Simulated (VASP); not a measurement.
# CrO2 (Pnma) in VASP: a series of runs

Runs on CrO2. Level: PBE. Tasks: single point.

All numbers are computed with VASP 6.6.1; they aren't measurements. Logs are shortened: lines on timing, memory, paths and dates and some standing lists are left out, and cuts for length are marked.

## Step 1: The cell of the first run

It takes space group Pnma (No. 62, orthorhombic). The conventional cell has a = 9.172 Å, b = 2.911 Å, c = 4.774 Å, α = 90.00°, β = 90.00°, γ = 90.00°. Cr (site symmetry m) has 6 O at 1.86 to 1.94 Å within 2.5 Å. O (site symmetry m) has 3 Cr at 1.86 to 1.93 Å and 1 O at 2.50 Å within 2.5 Å. Within 2.5 Å of O (site symmetry m) lie 3 Cr at 1.91 to 1.94 Å and 3 O at 2.46 to 2.50 Å.

## Step 2: Single point, PBE, collinear spin

INCAR reads:

```
PREC = Accurate
ENCUT = 520
EDIFF = 1E-6
ISMEAR = 0
SIGMA = 0.1
LREAL = False
LASPH = True
NELM = 150
ALGO = Normal
ISIF = 2
LWAVE = False
LCHARG = False
ISPIN = 2
MAGMOM = 1.94 1.94 1.94 1.94 -0.12 -0.12 -0.12 -0.12 0 0 0 0
LORBIT = 11
LMAXMIX = 4
GGA = PE
NBANDS = 64
```

KPOINTS reads:

```
Automatic mesh
0
Gamma
  2 6 4
```

POSCAR reads:

```
CrO2
1.0
    9.1722820507      0.0000000000      0.0000000000
    0.0000000000      2.9111074633      0.0000000000
    0.0000000000      0.0000000000      4.7740961178
Cr O
4 8
Direct
    0.6395047940      0.7500000000      0.4620834504
    0.1395047940      0.7500000000      1.0379165496
    0.3604952060      0.2500000000      0.5379165496
    0.8604952060      0.2500000000     -0.0379165496
    0.2727866422      0.7500000000      0.3318415115
    0.7727866422      0.7500000000      0.1681584885
    0.7272133578      0.2500000000      0.6681584885
    0.2272133578      0.2500000000      0.8318415115
    0.4672571508      0.7500000000      0.6973144038
    0.9672571508      0.7500000000      0.8026855962
    0.5327428492      0.2500000000      0.3026855962
    0.0327428492      0.2500000000      0.1973144038
```

Potentials or basis: VASP PAW PBE potentials, release 64 (Cr_pv, O).

Run with:

```
> cat potpaw_PBE.64/Cr_pv/POTCAR potpaw_PBE.64/O/POTCAR > POTCAR
> mpirun -np 1 vasp_std > vasp.out
```

OUTCAR:

```text
PREC = Accurate
   ENCUT = 520
   EDIFF = 1E-6
   ISMEAR = 0
   LREAL = False
   LASPH = True
   NELM = 150
   ISIF = 2
   ISPIN = 2
   LORBIT = 11
   GGA = PE

 ion  position               nearest neighbor table
   1  0.640  0.750  0.462-   6 1.86  11 1.91  11 1.91   7 1.93   7 1.93   9 1.94   3 2.97   3 2.97

   2  0.140  0.750  0.038-   5 1.86  12 1.91  12 1.91   8 1.93   8 1.93  10 1.94   4 2.97   4 2.97

   3  0.360  0.250  0.538-   8 1.86   9 1.91   9 1.91   5 1.93   5 1.93  11 1.94   1 2.97   1 2.97

   4  0.860  0.250  0.962-   7 1.86  10 1.91  10 1.91   6 1.93   6 1.93  12 1.94   2 2.97   2 2.97

   5  0.273  0.750  0.332-   2 1.86   3 1.93   3 1.93
   6  0.773  0.750  0.168-   1 1.86   4 1.93   4 1.93
   7  0.727  0.250  0.668-   4 1.86   1 1.93   1 1.93
   8  0.227  0.250  0.832-   3 1.86   2 1.93   2 1.93
   9  0.467  0.750  0.697-   3 1.91   3 1.91   1 1.94
  10  0.967  0.750  0.803-   4 1.91   4 1.91   2 1.94
  11  0.533  0.250  0.303-   1 1.91   1 1.91   3 1.94
  12  0.033  0.250  0.197-   2 1.91   2 1.91   4 1.94

  LATTYP: Found a simple orthorhombic cell.
 ALAT       =     2.9111074633
 B/A-ratio  =     1.6399587367
 C/A-ratio  =     3.1507878587

  Lattice vectors:

 A1 = (   0.0000000000,   2.9111074633,   0.0000000000)
 A2 = (   0.0000000000,   0.0000000000,   4.7740961178)
 A3 = (   9.1722820507,   0.0000000000,   0.0000000000)

Analysis of symmetry for initial positions (statically):
=====================================================================
 Subroutine PRICEL returns:
 Original cell was already a primitive cell.

 Routine SETGRP: Setting up the symmetry group for a
 simple orthorhombic supercell.

 Subroutine GETGRP returns: Found  8 space group operations
 (whereof  2 operations were pure point group operations)
 out of a pool of  8 trial point group operations.

The static configuration has the point symmetry S_2 .
 The point group associated with its full space group is D_2h.

Analysis of symmetry for dynamics (positions and initial velocities):
=====================================================================
 Subroutine PRICEL returns:
 Original cell was already a primitive cell.

 Routine SETGRP: Setting up the symmetry group for a
 simple orthorhombic supercell.

 Subroutine GETGRP returns: Found  8 space group operations
 (whereof  2 operations were pure point group operations)
 out of a pool of  8 trial point group operations.

The dynamic configuration has the point symmetry S_2 .
 The point group associated with its full space group is D_2h.

Analysis of structural, dynamic, and magnetic symmetry:
=====================================================================
 Subroutine PRICEL returns:
 Original cell was already a primitive cell.

 Routine SETGRP: Setting up the symmetry group for a
 simple orthorhombic supercell.

 Subroutine GETGRP returns: Found  8 space group operations
 (whereof  2 operations were pure point group operations)
 out of a pool of  8 trial point group operations.

The overall configuration has the point symmetry S_2 .
 The point group associated with its full space group is D_2h.

 Subroutine INISYM returns: Found  8 space group operations
 (whereof  2 operations are pure point group operations),
 and found     1 'primitive' translations

----------------------------------------------------------------------------------------

                                     Primitive cell

  volume of cell :     127.4755

  direct lattice vectors                    reciprocal lattice vectors
     9.172282051  0.000000000  0.000000000     0.109024122  0.000000000  0.000000000
     0.000000000  2.911107463  0.000000000     0.000000000  0.343511881  0.000000000
     0.000000000  0.000000000  4.774096118     0.000000000  0.000000000  0.209463734

  length of vectors
[... 91 lines left out ...]
 SYSTEM =  unknown system
   PREC   = accura    normal or accurate (medium, high low for compatibility)
   ISTART =      0    job   : 0-new  1-cont  2-samecut
   ICHARG =      2    charge: 1-file 2-atom 10-const
   ISPIN  =      2    spin polarized calculation?
   LNONCOLLINEAR =      F non collinear calculations
   LSORBIT =      F    spin-orbit coupling
   LASPH  =      T    aspherical Exc in radial PAW
   ENCUT  =  520.0 eV  38.22 Ry    6.18 a.u.  17.05  5.41  8.88*2*pi/ulx,y,z
   NELM   =    150;   NELMIN=  2; NELMDL= -5     # of ELM steps
   EDIFF  = 0.1E-05   stopping-criterion for ELM
   LREAL  =      F    real-space projection
   EDIFFG = 0.1E-04   stopping-criterion for IOM
   NSW    =      0    number of steps for IOM
   IBRION =     -1    ionic relax: 0-MD 1-quasi-New 2-CG
   NFREE  =      0    steps in history (QN), initial steepest desc. (CG)
   ISIF   =      2    stress and relaxation
   ISYM   =      2    0-nonsym 1-usesym 2-fastsym
   POTIM  = 0.5000    time-step for ionic-motion
   TEBEG  =    0.0;   TEEND  =   0.0 temperature during run
   PSTRESS=    0.0 pullay stress
   NELECT =      96.0000    total number of electrons
   NUPDOWN=      -1.0000    fix difference up-down
   EMIN   =  10.00;   EMAX   =-10.00  energy-range for DOS
   EFERMI =   0.00;   METHOD = LEGACY
   ISMEAR =     0;   SIGMA  =   0.10  broadening in eV -4-tet -1-fermi 0-gaus
   EFERMI_NEDOS =   21; number of points for ismear=-14 and -15
   IALGO  =     38    algorithm
   IMIX   =      4    mixing-type and parameters
     AMIX     =   0.40;   BMIX     =  1.00
     AMIX_MAG =   1.60;   BMIX_MAG =  1.00
  volume/ion in A,a.u.               =      10.62        71.69
  Fermi-wavevector in a.u.,A,eV,Ry     =   1.489440  2.814633 30.183588  2.218431
  Thomas-Fermi vector in A             =   2.602348
   LORBIT       =     11    0 simple, 1 ext, 2 COOP (PROOUT), +10 PAW based schemes
   GGA     = PE    functional components
   LHFCALC =     F    Hartree Fock is set to
   AEXX    =    0.0000 exact exchange contribution
   IVDW    =     0    specifies the selected vdW correction
   LEPSILON=     F    determine dielectric tensor
   LRPA    =     F    only Hartree local field effects (RPA)
 spin polarized calculation
 Gauss-broadening in eV      SIGMA  =   0.10
  energy-cutoff  :      520.00
  volume of cell :      127.48
 maximum number of plane-waves:      3464
 NGX is ok and might be reduce to    70

 number of electron      95.9999955 magnetization       7.9998503

 Free energy of the ion-electron system (eV)
  ---------------------------------------------------
  ext. energy  EPLUGINS =         0.00000000
  ---------------------------------------------------
  free energy    TOTEN  =      -100.19949555 eV

  energy without entropy =     -100.18200008  energy(sigma->0) =     -100.19074782

 E-fermi :   4.3183     XC(G=0): -11.0559

 val. band max:        4.3043810541   @ k =   0.0000   0.0000   0.2500
 cond. band min:       4.3720892809   @ k =   0.0000   0.0000   0.0000
 fundamental gap:      0.0677082268
 Fermi energy:         4.3183352619

 spin component 1

 k-point     1 :       0.0000    0.0000    0.0000
  band No.  band energies     occupation
      1     -40.5736      1.00000
      2     -40.5646      1.00000
      3     -40.5165      1.00000
      4     -40.5007      1.00000
      5     -40.4489      1.00000
      6     -40.4301      1.00000
[... 1501 lines left out ...]
     59       6.6494      0.00000
     60       6.6494      0.00000
 Fermi energy:         4.3183352619

 spin component 2

 k-point     1 :       0.0000    0.0000    0.0000
  band No.  band energies     occupation
      1     -38.4846      1.00000
      2     -38.4808      1.00000
      3     -38.4203      1.00000
      4     -38.4100      1.00000
      5     -38.2027      1.00000
      6     -38.1868      1.00000
[... 1501 lines left out ...]
     59       7.7629      0.00000
     60       7.7629      0.00000
 [bands above 60 left out]

------------------------ aborting loop because EDIFF is reached ----------------------------------------

  FORCE on cell =-STRESS in cart. coord.  units (eV):
  Direction    XX          YY          ZZ          XY          YZ          ZX
  --------------------------------------------------------------------------------------
  -------------------------------------------------------------------------------------
  Total        0.6237835      0.7172064      0.4017452      0.0000000      0.0000000      0.0000000
  in kB        7.8400287      9.0142157      5.0493384      0.0000000      0.0000000      0.0000000
  external PRESSURE =       7.3011943 kB  Pullay stress =       0.0000000 kB

 VOLUME and BASIS-vectors are now :
 -----------------------------------------------------------------------------
  energy-cutoff  :      520.00
  volume of cell :      127.48
      direct lattice vectors                 reciprocal lattice vectors
     9.172282051  0.000000000  0.000000000     0.109024122  0.000000000  0.000000000
     0.000000000  2.911107463  0.000000000     0.000000000  0.343511881  0.000000000
     0.000000000  0.000000000  4.774096118     0.000000000  0.000000000  0.209463734

 POSITION                                       TOTAL-FORCE (eV/Angst)
 -----------------------------------------------------------------------------------
      5.86572      2.18333      2.20603         0.065026     -0.000000      0.024490
      1.27958      2.18333      0.18102         0.065026     -0.000000     -0.024490
      3.30656      0.72778      2.56807        -0.065026     -0.000000     -0.024490
      7.89270      0.72778      4.59308        -0.065026     -0.000000      0.024490
      2.50208      2.18333      1.58424        -0.019721      0.000000      0.002241
      7.08822      2.18333      0.80280        -0.019721     -0.000000     -0.002241
      6.67021      0.72778      3.18985         0.019721     -0.000000     -0.002241
      2.08407      0.72778      3.97129         0.019721      0.000000      0.002241
      4.28581      2.18333      3.32905         0.011284     -0.000000      0.078339
      8.87196      2.18333      3.83210         0.011284     -0.000000     -0.078339
      4.88647      0.72778      1.44505        -0.011284     -0.000000     -0.078339
      0.30033      0.72778      0.94200        -0.011284      0.000000      0.078339
 -----------------------------------------------------------------------------------
    total drift:                                0.000000      0.000000     -0.000000

  FREE ENERGIE OF THE ION-ELECTRON SYSTEM (eV)
  ---------------------------------------------------
  free  energy   TOTEN  =      -100.1994955533 eV

  energy  without entropy=     -100.1820000780  energy(sigma->0) =     -100.19074782

 total charge

# of ion       s       p       d       tot
------------------------------------------
    1        0.362   6.449   4.046  10.857
    2        0.362   6.449   4.046  10.857
    3        0.362   6.449   4.046  10.857
    4        0.362   6.449   4.046  10.857
    5        1.572   3.454   0.000   5.026
    6        1.572   3.454   0.000   5.026
    7        1.572   3.454   0.000   5.026
    8        1.572   3.454   0.000   5.026
    9        1.580   3.431   0.000   5.011
   10        1.580   3.431   0.000   5.011
   11        1.580   3.431   0.000   5.011
   12        1.580   3.431   0.000   5.011
--------------------------------------------------
tot         14.057  53.336  16.182  83.575

 magnetization (x)

# of ion       s       p       d       tot
------------------------------------------
    1        0.026   0.027   2.041   2.094
    2        0.026   0.027   2.041   2.094
    3        0.026   0.027   2.041   2.094
    4        0.026   0.027   2.041   2.094
    5       -0.003  -0.098   0.000  -0.101
    6       -0.003  -0.098   0.000  -0.101
    7       -0.003  -0.098   0.000  -0.101
    8       -0.003  -0.098   0.000  -0.101
    9       -0.000  -0.042   0.000  -0.043
   10       -0.000  -0.042   0.000  -0.043
   11       -0.000  -0.042   0.000  -0.043
   12       -0.000  -0.042   0.000  -0.043
--------------------------------------------------
tot          0.093  -0.454   8.162   7.801
```

Wall time 7.8 min (1 thread of Oxide Virtual Turin-like, shared host); peak memory 0.4 GiB.

What came out:

```yaml
Free_energy: -100.1995 eV
Pressure: 0.7 GPa
Largest_force: 0.079 eV/Å
Band_gap_on_the_k_mesh: zero (filled and empty bands overlap)
Net_moment: 8.00 μB per cell
Site_moments: Cr +2.09; O -0.10, -0.04 (each value once) μB
Valence_electrons_inside_the_program's_atomic_spheres: Cr 10.86; O 5.03, 5.01 (each value once)
```

Forces on the atoms (eV/Å):
```
Cr   0.065  0.000  0.024
Cr   0.065  0.000 -0.024
Cr  -0.065  0.000 -0.024
Cr  -0.065  0.000  0.024
O   -0.020  0.000  0.002
O   -0.020  0.000 -0.002
O    0.020  0.000 -0.002
O    0.020  0.000  0.002
O    0.011  0.000  0.078
O    0.011  0.000 -0.078
O   -0.011  0.000 -0.078
O   -0.011  0.000  0.078
```

Levels at points of the mesh, in eV from the Fermi level:
Spin up:
```tsv
k point	band 48	band 49	band 50	band 51	band 52	band 53	band 54	band 55	band 56	band 57
(0.00, 0.00, 0.00)	-0.61	-0.61	-0.54	-0.29	-0.29	0.05	0.07	0.76	1.11	1.78
(0.50, 0.00, 0.00)	-0.84	-0.49	-0.49	-0.24	-0.24	-0.22	-0.22	1.00	1.00	2.16
(0.00, 0.50, 0.00)	-0.66	-0.58	-0.58	-0.28	-0.28	0.52	0.52	0.75	0.75	2.09
(0.50, 0.50, 0.00)	-0.74	-0.52	-0.52	-0.52	-0.52	0.65	0.65	0.65	0.65	2.24
(0.00, 0.00, 0.50)	-0.81	-0.53	-0.53	-0.25	-0.25	0.18	0.18	0.88	0.88	2.51
(0.50, 0.00, 0.50)	-0.64	-0.58	-0.58	-0.54	-0.54	0.20	0.20	0.87	0.87	2.55
(0.00, 0.50, 0.50)	-0.59	-0.56	-0.56	-0.44	-0.44	0.22	0.22	0.57	0.57	2.11
(0.50, 0.50, 0.50)	-0.76	-0.53	-0.53	-0.53	-0.53	0.39	0.39	0.39	0.39	2.33
```
Spin down:
```csv
k point,band 40,band 41,band 42,band 43,band 44,band 45,band 46,band 47,band 48,band 49
"(0.00, 0.00, 0.00)",-2.29,-1.77,-1.61,-1.56,-1.18,1.11,1.16,1.17,1.58,1.63
"(0.50, 0.00, 0.00)",-2.11,-1.91,-1.91,-1.60,-1.60,1.31,1.31,1.47,1.47,1.49
"(0.00, 0.50, 0.00)",-3.02,-2.58,-2.58,-2.35,-2.35,1.18,1.18,1.43,1.43,2.05
"(0.50, 0.50, 0.00)",-3.12,-2.40,-2.40,-2.40,-2.40,1.32,1.32,1.32,1.32,2.07
"(0.00, 0.00, 0.50)",-2.23,-2.11,-2.11,-1.93,-1.93,1.30,1.30,1.41,1.41,1.51
"(0.50, 0.00, 0.50)",-2.40,-2.13,-2.13,-1.55,-1.55,1.36,1.36,1.37,1.37,1.57
"(0.00, 0.50, 0.50)",-2.80,-2.04,-2.04,-1.95,-1.95,1.25,1.25,1.34,1.34,2.04
"(0.50, 0.50, 0.50)",-2.99,-2.00,-2.00,-2.00,-2.00,1.30,1.30,1.30,1.30,2.05
```

Caveat: semilocal functionals often make such compounds metallic where correlation or magnetic order opens a gap, which also shifts bond lengths. With open d or f shells a metallic result of PBE can be an artefact of self-interaction; +U or a hybrid may open a gap.

## Step 3: Single point, PBE, collinear spin, ferromagnetic start

This run uses another cell than the first one, of 11.09 Å³/atom.

INCAR reads:

```
PREC = Accurate
ENCUT = 520
EDIFF = 1E-7
ISMEAR = 0
SIGMA = 0.1
LREAL = False
LASPH = True
NELM = 150
ALGO = Normal
ISIF = 2
LWAVE = False
LCHARG = True
ISPIN = 2
MAGMOM = 3 3 3 3 0 0 0 0 0 0 0 0
LORBIT = 11
LMAXMIX = 4
GGA = PE
LELF = True
LVHAR = True
NBANDS = 64
```

KPOINTS reads:

```
regular mesh
0
Gamma
  2 6 4
```

POSCAR reads:

```
CrO2
1.0
    9.2794480002      0.0000000000      0.0000000000
    0.0000000000      3.0093600000      0.0000000000
    0.0000000000      0.0000000000      4.7644270002
Cr O
4 8
Direct
    0.6396550000      0.7500000000      0.5228875000
    0.1396550000      0.7500000000      0.9771125000
    0.3603450000      0.2500000000      0.4771125000
    0.8603450000      0.2500000000      0.0228875000
    0.2843570000      0.7500000000      0.2586605000
    0.7843570000      0.7500000000      0.2413395000
    0.7156430000      0.2500000000      0.7413395000
    0.2156430000      0.2500000000      0.7586605000
    0.4526110000      0.7500000000      0.6803975000
    0.9526110000      0.7500000000      0.8196025000
    0.5473890000      0.2500000000      0.3196025000
    0.0473890000      0.2500000000      0.1803975000
```

Potentials or basis: VASP PAW PBE potentials, release 64 (Cr_pv, O).

Run with:

```
> cat potpaw_PBE.64/Cr_pv/POTCAR potpaw_PBE.64/O/POTCAR > POTCAR
> mpirun -np 1 vasp_std > vasp.out
```

Run time: 13 min. Hardware: 1 thread of Oxide Virtual Turin-like, shared host; peak memory 0.42 GiB.

The run converged. Its results:

| Quantity | Value |
| --- | --- |
| Free energy | -99.8997 eV |
| Pressure | -7.8 GPa |
| Largest force | 0.383 eV/Å |
| Band gap on the k mesh | zero (filled and empty bands overlap) |
| Net moment | 8.00 μB per cell |
| Site moments | Cr +2.14; O -0.12, -0.06 (each value once) μB |
| Valence electrons inside the program's atomic spheres | Cr 10.73; O 5.00, 4.99 (each value once) |

Forces on the atoms (eV/Å):
```
Cr  -0.045  0.000 -0.297
Cr  -0.045  0.000  0.297
Cr   0.045  0.000  0.297
Cr   0.045  0.000 -0.297
O    0.190  0.000  0.201
O    0.190  0.000 -0.201
O   -0.190  0.000 -0.201
O   -0.190  0.000  0.201
O   -0.106  0.000 -0.369
O   -0.106  0.000  0.369
O    0.106  0.000  0.369
O    0.106  0.000 -0.369
```

Stress tensor (GPa, compression positive):
```
 -6.02   0.00   0.00
  0.00 -11.21   0.00
  0.00   0.00  -6.03
```

Levels at points of the mesh, in eV from the Fermi level:
Spin up:
```
           k point  band 50  band 51  band 52  band 53  band 54  band 55
(0.00, 0.00, 0.00)    -0.33    -0.29    -0.04    -0.04     0.14     0.94
(0.50, 0.00, 0.00)    -0.50    -0.36    -0.36    -0.11    -0.11     1.16
(0.00, 0.50, 0.00)    -0.65    -0.08    -0.08     0.46     0.46     0.87
(0.50, 0.50, 0.00)    -0.42    -0.42    -0.42     0.70     0.70     0.70
(0.00, 0.00, 0.50)    -0.46    -0.19    -0.19     0.30     0.30     1.05
(0.50, 0.00, 0.50)    -0.57    -0.47    -0.47     0.39     0.39     1.00
(0.00, 0.50, 0.50)    -0.62    -0.33    -0.33     0.28     0.28     0.71
(0.50, 0.50, 0.50)    -0.53    -0.53    -0.53     0.50     0.50     0.50
```
Spin down:
| k point | band 41 | band 42 | band 43 | band 44 | band 45 | band 46 | band 47 | band 48 |
| --- | --- | --- | --- | --- | --- | --- | --- | --- |
| (0.00, 0.00, 0.00) | -1.63 | -1.49 | -1.37 | -1.22 | 1.24 | 1.26 | 1.30 | 1.65 |
| (0.50, 0.00, 0.00) | -1.79 | -1.79 | -1.54 | -1.54 | 1.44 | 1.44 | 1.54 | 1.54 |
| (0.00, 0.50, 0.00) | -2.11 | -2.11 | -2.02 | -2.02 | 1.32 | 1.32 | 1.60 | 1.60 |
| (0.50, 0.50, 0.00) | -2.03 | -2.03 | -2.03 | -2.03 | 1.47 | 1.47 | 1.47 | 1.47 |
| (0.00, 0.00, 0.50) | -1.90 | -1.90 | -1.71 | -1.71 | 1.37 | 1.37 | 1.50 | 1.50 |
| (0.50, 0.00, 0.50) | -1.92 | -1.92 | -1.40 | -1.40 | 1.48 | 1.48 | 1.52 | 1.52 |
| (0.00, 0.50, 0.50) | -1.73 | -1.73 | -1.70 | -1.70 | 1.38 | 1.38 | 1.48 | 1.48 |
| (0.50, 0.50, 0.50) | -1.71 | -1.71 | -1.71 | -1.71 | 1.42 | 1.42 | 1.42 | 1.42 |

Caveat: the stress differs along the axes, from -11 to -6 GPa; semilocal functionals often make such compounds metallic where correlation or magnetic order opens a gap, which also shifts bond lengths; the run started ferromagnetic, and an antiferromagnetic order may lie lower in energy. With open d or f shells a metallic result of PBE can be an artefact of self-interaction; +U or a hybrid may open a gap.

The gap in the log of VASP goes by the Fermi energy; the results here count the filled bands.